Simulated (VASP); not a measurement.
# Ga4AsP3 (P1) in VASP: relaxation of volume and atoms at fixed shape with PBEsol

Aim: the relaxation of volume and atoms at fixed shape of Ga4AsP3 with PBEsol.

All numbers are computed with VASP 6.6.1; they aren't measurements. Logs are shortened: lines on timing, memory, paths and dates and some standing lists are left out, and cuts for length are marked.

## (1) The cell of the first run

The typed cell holds 64 atoms: a = 10.988 Å, b = 10.988 Å, c = 10.988 Å, α = 90.00°, β = 90.00°, γ = 90.00°.

## (2) Relaxation of volume and atoms at fixed shape, PBEsol

File INCAR:

```
PREC     = Accurate       # precision mode
ENCUT    = 500            # plane-wave cutoff, eV
EDIFF    = 1E-7           # SCF threshold, eV
ISMEAR   = -1             # smearing method
SIGMA    = 0.05           # smearing width, eV
LREAL    = Auto         
LASPH    = True           # aspherical terms in the spheres
NELM     = 120            # most SCF steps
ALGO     = Normal         # electronic algorithm
ISIF     = 8              # what is computed and relaxed
LWAVE    = False          # write WAVECAR
LCHARG   = False          # write CHGCAR
GGA      = PS             # functional
IBRION   = 2              # ionic algorithm
NSW      = 100            # ionic steps
EDIFFG   = -0.03          # ionic threshold
ISYM     = -1           
GGA_COMPAT= False        
NELMIN   = 4            
KPAR     = 1
```

File KPOINTS:

```
explicit points
1
Reciprocal
  0.25000000   0.25000000   0.25000000 1
```

File POSCAR:

```
Ga4AsP3
1.0
   10.9877320000      0.0000000000      0.0000000000
    0.0000000000     10.9877320000      0.0000000000
    0.0000000000      0.0000000000     10.9877320000
Ga As P
32 8 24
Direct
    0.9981350000      0.0002320000      0.0015930000
    0.9999790000      0.0022360000      0.5030490000
    0.9979050000      0.5014030000      0.9992070000
    0.0025060000      0.4994100000      0.5016140000
    0.5008680000      0.9998550000      0.9961390000
    0.5014300000      0.9991800000      0.4962860000
    0.5009290000      0.4998070000      0.0009020000
    0.4991030000      0.4994420000      0.4990100000
    0.2500990000      0.2493750000      0.0019470000
    0.2486460000      0.2496170000      0.4981190000
    0.2518990000      0.7463400000      0.0022560000
    0.2510740000      0.7506340000      0.5036180000
    0.7467790000      0.2513590000      0.0011210000
    0.7493510000      0.2508880000      0.5003460000
    0.7466490000      0.7491790000      0.9989510000
    0.7533080000      0.7505850000      0.5008150000
    0.2482200000      0.9981360000      0.2497100000
    0.2498230000      0.0015920000      0.7501590000
    0.2499500000      0.4989350000      0.2473530000
    0.2503200000      0.4990130000      0.7489380000
    0.7491500000      0.0001540000      0.2454430000
    0.7523970000      0.9994920000      0.7504090000
    0.7456360000      0.4981190000      0.2495700000
    0.7504380000      0.5019190000      0.7481060000
    0.0008970000      0.2476790000      0.2491700000
    0.9997700000      0.2505500000      0.7486730000
    0.9971550000      0.7494210000      0.2485090000
    0.0004960000      0.7510370000      0.7524300000
    0.5004660000      0.2517090000      0.2525520000
    0.5054930000      0.2491270000      0.7494790000
    0.4987660000      0.7504060000      0.2494610000
    0.4982430000      0.7482680000      0.7502250000
    0.1234230000      0.1253650000      0.1225190000
    0.1234370000      0.6302080000      0.6261020000
    0.3782230000      0.3749690000      0.1303020000
    0.3745490000      0.8735880000      0.6235710000
    0.8741410000      0.8732200000      0.6268920000
    0.3704140000      0.6224180000      0.3765210000
    0.1225410000      0.8762220000      0.3757310000
    0.6279380000      0.3778400000      0.8776370000
    0.1215350000      0.1245440000      0.6276560000
    0.1248070000      0.6241440000      0.1223040000
    0.6250140000      0.1256710000      0.1251600000
    0.6259300000      0.1202940000      0.6253040000
    0.6235990000      0.6242580000      0.1230820000
    0.6259370000      0.6257000000      0.6242130000
    0.3722890000      0.3747170000      0.6246660000
    0.3734140000      0.8751520000      0.1251740000
    0.8770370000      0.3720660000      0.1228590000
    0.8738960000      0.3747460000      0.6247230000
    0.8734400000      0.8751000000      0.1277220000
    0.3767640000      0.1274860000      0.3761290000
    0.3741000000      0.1248740000      0.8732980000
    0.3742720000      0.6233320000      0.8770650000
    0.8757130000      0.1257020000      0.3760960000
    0.8759130000      0.1265080000      0.8714930000
    0.8753760000      0.6236960000      0.3758440000
    0.8760430000      0.6242730000      0.8728660000
    0.1258320000      0.3741930000      0.3752450000
    0.1240980000      0.3770930000      0.8769970000
    0.1289090000      0.8751270000      0.8753570000
    0.6275360000      0.3750790000      0.3732910000
    0.6257100000      0.8716150000      0.3739840000
    0.6260050000      0.8748390000      0.8735290000
```

Potentials or basis: VASP PAW PBE potentials, release 64 (Ga_d, As, P).

The run is started by

```sh
$ cat potpaw_PBE.64/Ga_d/POTCAR potpaw_PBE.64/As/POTCAR potpaw_PBE.64/P/POTCAR > POTCAR
$ mpirun -np 4 vasp_std > vasp.out
```

OUTCAR:

```text
PREC = Accurate
   ENCUT = 500
   EDIFF = 1E-7
   ISMEAR = -1
   LREAL = Auto
   LASPH = True
   NELM = 120
   ISIF = 8
   GGA = PS
   IBRION = 2
   NSW = 100
   EDIFFG = -0.03
   ISYM = -1
   NELMIN = 4

 ion  position               nearest neighbor table
   1  0.998  0.000  0.002-  33 2.36  51 2.39  56 2.40  61 2.42
   2  1.000  0.002  0.503-  41 2.34  55 2.38  39 2.38  37 2.40
   3  0.998  0.501  0.999-  58 2.35  60 2.36  42 2.36  49 2.37
   4  0.003  0.499  0.502-  59 2.38  34 2.39  50 2.39  57 2.39
   5  0.501  1.000  0.996-  64 2.36  53 2.38  43 2.40  48 2.42
   6  0.501  0.999  0.496-  52 2.37  63 2.37  44 2.38  36 2.41
[... 56 lines left out ...]
  63  0.626  0.872  0.374-  31 2.36   6 2.37  16 2.38  21 2.41
  64  0.626  0.875  0.874-  15 2.36   5 2.36  22 2.37  32 2.40

IMPORTANT INFORMATION: All symmetrisations will be switched off!
NOSYMM: (Re-)initialisation of all symmetry stuff for point group C_1.

----------------------------------------------------------------------------------------

                                     Primitive cell

  volume of cell :    1326.5517

  direct lattice vectors                    reciprocal lattice vectors
    10.987732000  0.000000000  0.000000000     0.091010593  0.000000000  0.000000000
     0.000000000 10.987732000  0.000000000     0.000000000  0.091010593  0.000000000
     0.000000000  0.000000000 10.987732000     0.000000000  0.000000000  0.091010593

  length of vectors
    10.987732000 10.987732000 10.987732000     0.091010593  0.091010593  0.091010593

  position of ions in fractional coordinates (direct lattice)
     0.998135000  0.000232000  0.001593000
     0.999979000  0.002236000  0.503049000
     0.997905000  0.501403000  0.999207000
     0.002506000  0.499410000  0.501614000
     0.500868000  0.999855000  0.996139000
     0.501430000  0.999180000  0.496286000
[... 56 lines left out ...]
     0.625710000  0.871615000  0.373984000
     0.626005000  0.874839000  0.873529000

  ion indices of the primitive-cell ions
   primitive index   ion index
                 1           1
                 2           2
                 3           3
                 4           4
                 5           5
                 6           6
[... 56 lines left out ...]
                63          63
                64          64

----------------------------------------------------------------------------------------

 KPOINTS: explicit points

Read explicit list of k-points.

 Found      1 k-points:

 Following reciprocal coordinates:
            Coordinates               Weight
  0.250000  0.250000  0.250000      1.000000
   k-points           NKPTS =      1   k-points in BZ     NKDIM =      1   number of bands    NBANDS=    348
   number of dos      NEDOS =    301   number of ions     NIONS =     64
   total plane-waves  NPLWV = 512000
   dimension x,y,z NGX =    80 NGY =   80 NGZ =   80
   dimension x,y,z NGXF=   160 NGYF=  160 NGZF=  160
   ions per type =              32   8  24
   NGX,Y,Z   is equivalent  to a cutoff of  12.10, 12.10, 12.10 a.u.
   NGXF,Y,Z  is equivalent  to a cutoff of  24.21, 24.21, 24.21 a.u.
 SYSTEM =  unknown system
   PREC   = accura    normal or accurate (medium, high low for compatibility)
   ISTART =      0    job   : 0-new  1-cont  2-samecut
   ICHARG =      2    charge: 1-file 2-atom 10-const
   ISPIN  =      1    spin polarized calculation?
   LNONCOLLINEAR =      F non collinear calculations
   LSORBIT =      F    spin-orbit coupling
   LASPH  =      T    aspherical Exc in radial PAW
   ENCUT  =  500.0 eV  36.75 Ry    6.06 a.u.  20.03 20.03 20.03*2*pi/ulx,y,z
   NELM   =    120;   NELMIN=  4; NELMDL= -5     # of ELM steps
   EDIFF  = 0.1E-06   stopping-criterion for ELM
   LREAL  =      T    real-space projection
   EDIFFG = -.3E-01   stopping-criterion for IOM
   NSW    =    100    number of steps for IOM
   IBRION =      2    ionic relax: 0-MD 1-quasi-New 2-CG
   NFREE  =      1    steps in history (QN), initial steepest desc. (CG)
   ISIF   =      8    stress and relaxation
   ISYM   =     -1    0-nonsym 1-usesym 2-fastsym
   POTIM  = 0.5000    time-step for ionic-motion
   TEBEG  =    0.0;   TEEND  =   0.0 temperature during run
   PSTRESS=    0.0 pullay stress
   NELECT =     576.0000    total number of electrons
   NUPDOWN=      -1.0000    fix difference up-down
   EMIN   =  10.00;   EMAX   =-10.00  energy-range for DOS
   EFERMI =   0.00;   METHOD = LEGACY
   ISMEAR =    -1;   SIGMA  =   0.05  broadening in eV -4-tet -1-fermi 0-gaus
   EFERMI_NEDOS =   21; number of points for ismear=-14 and -15
   IALGO  =     38    algorithm
   IMIX   =      4    mixing-type and parameters
     AMIX     =   0.40;   BMIX     =  1.00
     AMIX_MAG =   1.60;   BMIX_MAG =  1.00
  volume/ion in A,a.u.               =      20.73       139.88
  Fermi-wavevector in a.u.,A,eV,Ry     =   1.239674  2.342645 20.909330  1.536792
  Thomas-Fermi vector in A             =   2.374147
   LORBIT       =      0    0 simple, 1 ext, 2 COOP (PROOUT), +10 PAW based schemes
   GGA     = PS    functional components
   LHFCALC =     F    Hartree Fock is set to
   AEXX    =    0.0000 exact exchange contribution
   IVDW    =     0    specifies the selected vdW correction
   LEPSILON=     F    determine dielectric tensor
   LRPA    =     F    only Hartree local field effects (RPA)
 conjugate gradient relaxation of ions
 non-spin polarized calculation
  energy-cutoff  :      500.00
  volume of cell :     1326.55
 maximum number of plane-waves:     33719
 NGX is ok and might be reduce to    80

--------------------------------------- Ionic step        1  -------------------------------------------

 number of electron     576.0000045 magnetization

 Free energy of the ion-electron system (eV)
  ---------------------------------------------------
  ext. energy  EPLUGINS =         0.00000000
  ---------------------------------------------------
  free energy    TOTEN  =      -309.56700768 eV

  energy without entropy =     -309.56700755  energy(sigma->0) =     -309.56700761

------------------------ aborting loop because EDIFF is reached ----------------------------------------

  FORCE on cell =-STRESS in cart. coord.  units (eV):
  Direction    XX          YY          ZZ          XY          YZ          ZX
  --------------------------------------------------------------------------------------
  -------------------------------------------------------------------------------------
  Total        1.1410852      1.4277983      1.2945338     -7.1740836     -6.1466215     -6.4583630
  in kB        1.3781753      1.7244606      1.5635070     -8.6646863     -7.4237422     -7.8002561
  external PRESSURE =       1.5553810 kB  Pullay stress =       0.0000000 kB
[... 275 lines left out ...]
  FREE ENERGIE OF THE ION-ELECTRON SYSTEM (eV)
  ---------------------------------------------------
  free  energy   TOTEN  =      -310.3860985827 eV

  energy  without entropy=     -310.3860984206  energy(sigma->0) =     -310.38609850

 E-fermi :   5.1609     XC(G=0): -10.0074

 val. band max:        4.2770423164   @ k =   0.2500   0.2500   0.2500
 cond. band min:       6.0243158507   @ k =   0.2500   0.2500   0.2500
 fundamental gap:      1.7472735343
 Fermi energy:         5.1608946221

 k-point     1 :       0.2500    0.2500    0.2500
  band No.  band energies     occupation
      1     -10.2840      2.00000
      2     -10.2827      2.00000
      3     -10.2787      2.00000
      4     -10.2773      2.00000
      5     -10.2731      2.00000
      6     -10.2681      2.00000
[... 292 lines left out ...]
    299       6.8923      0.00000
    300       6.9987      0.00000
 [bands above 300 left out]

[... ionic steps 4 to 9 ...]

--------------------------------------- Ionic step       10  -------------------------------------------

 number of electron     576.0000142 magnetization

------------------------ aborting loop because EDIFF is reached ----------------------------------------

  FORCE on cell =-STRESS in cart. coord.  units (eV):
  Direction    XX          YY          ZZ          XY          YZ          ZX
  --------------------------------------------------------------------------------------
  -------------------------------------------------------------------------------------
  Total        0.0662889      0.1100864      0.1431148     -6.1780989     -6.2197476     -6.1603236
  in kB        0.0801686      0.1331365      0.1730805     -7.4716825     -7.5220516     -7.4501853
  external PRESSURE =       0.1287952 kB  Pullay stress =       0.0000000 kB
[... 181 lines left out ...]
  energy  without entropy=     -310.5592418922  energy(sigma->0) =     -310.55924197

--------------------------------------- Ionic step       12  -------------------------------------------

 number of electron     576.0000160 magnetization

 Free energy of the ion-electron system (eV)
  ---------------------------------------------------
  ext. energy  EPLUGINS =         0.00000000
  ---------------------------------------------------
  free energy    TOTEN  =      -310.56102338 eV

  energy without entropy =     -310.56102321  energy(sigma->0) =     -310.56102330

 E-fermi :   5.1008     XC(G=0):  -9.9829

 val. band max:        4.2264252661   @ k =   0.2500   0.2500   0.2500
 cond. band min:       5.9523611179   @ k =   0.2500   0.2500   0.2500
 fundamental gap:      1.7259358518
 Fermi energy:         5.1008305701

 k-point     1 :       0.2500    0.2500    0.2500
  band No.  band energies     occupation
      1     -10.3239      2.00000
      2     -10.3212      2.00000
      3     -10.3189      2.00000
      4     -10.3162      2.00000
      5     -10.3140      2.00000
      6     -10.3108      2.00000
[... 292 lines left out ...]
    299       6.8261      0.00000
    300       6.9433      0.00000
 [bands above 300 left out]

------------------------ aborting loop because EDIFF is reached ----------------------------------------

  FORCE on cell =-STRESS in cart. coord.  units (eV):
  Direction    XX          YY          ZZ          XY          YZ          ZX
  --------------------------------------------------------------------------------------
  -------------------------------------------------------------------------------------
  Total       -0.0213675      0.0100579      0.0393687     -6.2153087     -6.1979481     -6.1532344
  in kB       -0.0258373      0.0121619      0.0476041     -7.5154765     -7.4944842     -7.4404170
  external PRESSURE =       0.0113096 kB  Pullay stress =       0.0000000 kB
[... 79 lines left out ...]
  FREE ENERGIE OF THE ION-ELECTRON SYSTEM (eV)
  ---------------------------------------------------
  free  energy   TOTEN  =      -310.5610233768 eV

  energy  without entropy=     -310.5610232134  energy(sigma->0) =     -310.56102330

 reached required accuracy - stopping structural energy minimisation
```

Run time: 43 min. Hardware: 4 MPI ranks of Intel Xeon Platinum 8259CL at 2.50GHz (Skylake/Cascade Lake), shared host; peak memory 0.47 GiB.

Results:

| Item | Value |
| --- | --- |
| Free energy | -310.5610 eV |
| Relaxed volume | 20.70 Å³/atom |
| Relaxed cell | a = 10.983 Å, b = 10.983 Å, c = 10.983 Å, α = 90.00°, β = 90.00°, γ = 90.00° |
| Space group after relaxing (to 0.1 Å) | P1 (No. 1) |
| Energy gained by relaxing | 15.5 meV/atom |
| Ionic steps | 12 |
| Pressure after relaxing | 0.0 GPa |
| Largest force after relaxing | 0.021 eV/Å |
| Band gap on the k mesh | 1.73 eV |

Forces in eV/Å, atoms in the order of the input:
```
Ga   0.004 -0.003 -0.005
Ga   0.010 -0.012 -0.009
Ga   0.006 -0.005  0.002
Ga   0.001  0.003  0.006
Ga   0.000  0.002  0.006
Ga  -0.008  0.005  0.008
Ga  -0.009  0.004  0.012
Ga   0.006  0.004  0.018
Ga   0.002  0.009 -0.002
Ga  -0.001  0.009 -0.004
Ga  -0.003  0.011 -0.007
Ga  -0.009 -0.003 -0.012
Ga   0.004 -0.004  0.004
Ga  -0.002 -0.004  0.007
Ga   0.007 -0.004 -0.003
Ga  -0.006 -0.003  0.013
Ga   0.001 -0.003  0.006
Ga  -0.011 -0.018  0.001
Ga   0.007 -0.002  0.007
Ga  -0.001  0.005  0.000
Ga   0.007  0.001  0.012
Ga   0.001  0.004  0.000
Ga   0.002  0.007 -0.008
Ga  -0.003 -0.004  0.001
Ga   0.000  0.007  0.002
Ga  -0.002 -0.005 -0.005
Ga   0.013  0.006  0.009
Ga  -0.002 -0.003 -0.016
Ga  -0.008  0.002 -0.013
Ga  -0.017  0.000  0.002
Ga   0.000  0.004 -0.006
Ga   0.006 -0.006 -0.004
As   0.009 -0.009  0.010
As   0.000 -0.007 -0.005
As  -0.011  0.002 -0.008
As   0.003  0.000  0.002
As   0.000  0.003 -0.011
As   0.010  0.000 -0.005
As   0.010 -0.004 -0.001
As  -0.007 -0.008  0.006
P    0.004 -0.007 -0.009
P    0.011  0.000 -0.001
P    0.006  0.005 -0.002
P   -0.006  0.004  0.000
P    0.006  0.007  0.001
P   -0.001  0.000  0.013
P   -0.006  0.006  0.000
P   -0.006 -0.001  0.002
P   -0.002  0.003 -0.008
P   -0.004 -0.004 -0.002
P    0.004  0.004  0.007
P   -0.001  0.012  0.003
P   -0.006 -0.011  0.001
P   -0.001  0.008 -0.003
P    0.006 -0.001  0.010
P   -0.001  0.007 -0.002
P    0.001  0.004  0.001
P    0.011 -0.008 -0.002
P    0.004  0.009 -0.005
P   -0.004  0.003 -0.008
P   -0.010 -0.016 -0.006
P   -0.007  0.000 -0.002
P   -0.004  0.004  0.005
P   -0.002 -0.005  0.001
```

Step by step:
```tsv
step	energy change (eV)	largest force (eV/Å)	pressure (GPa)	volume (Å³)
1	0.0000	1.2006	0.16	1326.55
2	-0.7459	0.4485	-0.27	1330.42
3	-0.8191	0.4964	-0.38	1332.11
4	-0.9348	0.1859	0.17	1322.42
5	-0.9470	0.1897	0.44	1317.84
6	-0.9788	0.1334	-0.14	1327.22
7	-0.9788	0.1348	-0.11	1326.86
8	-0.9869	0.0599	-0.01	1325.15
9	-0.9876	0.0708	0.03	1324.41
10	-0.9909	0.0463	0.01	1324.79
11	-0.9922	0.0444	-0.01	1325.19
12	-0.9940	0.0205	0.00	1325.00
```

Final structure:
```
CELL_PARAMETERS angstrom
10.98345 0.00000 0.00000
0.00000 10.98345 0.00000
0.00000 0.00000 10.98345
ATOMIC_POSITIONS crystal
Ga 0.99596 0.99611 0.99777
Ga 0.99893 0.00792 0.50066
Ga 0.99891 0.49901 0.99972
Ga 0.99623 0.49634 0.49695
Ga 0.49991 0.00024 0.99934
Ga 0.50500 0.00226 0.49686
Ga 0.50114 0.50630 0.00099
Ga 0.50306 0.49531 0.50297
Ga 0.25010 0.24996 0.99325
Ga 0.25025 0.24992 0.50004
Ga 0.25007 0.75014 0.00097
Ga 0.24976 0.75026 0.50124
Ga 0.75323 0.24702 0.00378
Ga 0.75017 0.25025 0.50096
Ga 0.74916 0.75017 0.00003
Ga 0.74708 0.74688 0.49576
Ga 0.25731 0.00051 0.24875
Ga 0.24652 0.00359 0.75330
Ga 0.24169 0.49919 0.24967
Ga 0.25400 0.49573 0.75339
Ga 0.75116 0.99919 0.24933
Ga 0.74536 0.00337 0.75340
Ga 0.74853 0.49912 0.24924
Ga 0.75493 0.50328 0.74611
Ga 0.99629 0.25276 0.25286
Ga 0.99907 0.25129 0.75040
Ga 0.99480 0.74676 0.24569
Ga 0.00026 0.75040 0.75821
Ga 0.50439 0.24709 0.25358
Ga 0.49793 0.24608 0.74615
Ga 0.50378 0.75305 0.24621
Ga 0.50363 0.74706 0.75333
As 0.12364 0.12512 0.12376
As 0.12350 0.62188 0.62748
As 0.37515 0.37443 0.12564
As 0.37706 0.87719 0.62701
As 0.87299 0.87541 0.62627
As 0.37638 0.62343 0.37357
As 0.12293 0.87620 0.37270
As 0.62647 0.37499 0.87361
P 0.12459 0.12814 0.62641
P 0.12215 0.62477 0.12286
P 0.62579 0.12277 0.12564
P 0.62543 0.12550 0.62376
P 0.62695 0.62637 0.12501
P 0.62577 0.62395 0.62421
P 0.37526 0.37244 0.62492
P 0.37715 0.87475 0.12282
P 0.87442 0.37565 0.12593
P 0.87504 0.37392 0.62397
P 0.87255 0.87372 0.12340
P 0.37713 0.12532 0.37607
P 0.37552 0.12438 0.87367
P 0.37493 0.62558 0.87607
P 0.87229 0.12679 0.37456
P 0.87477 0.12466 0.87500
P 0.87286 0.62245 0.37276
P 0.87417 0.62488 0.87734
P 0.12286 0.37314 0.37605
P 0.12371 0.37498 0.87438
P 0.12560 0.87565 0.87749
P 0.62705 0.37383 0.37596
P 0.62641 0.87530 0.37259
P 0.62457 0.87498 0.87667
```

Caveat: the PAW data sets were made with another functional, which shifts forces and pressure a little; a shifted mesh leaves out Γ, where band edges can lie.
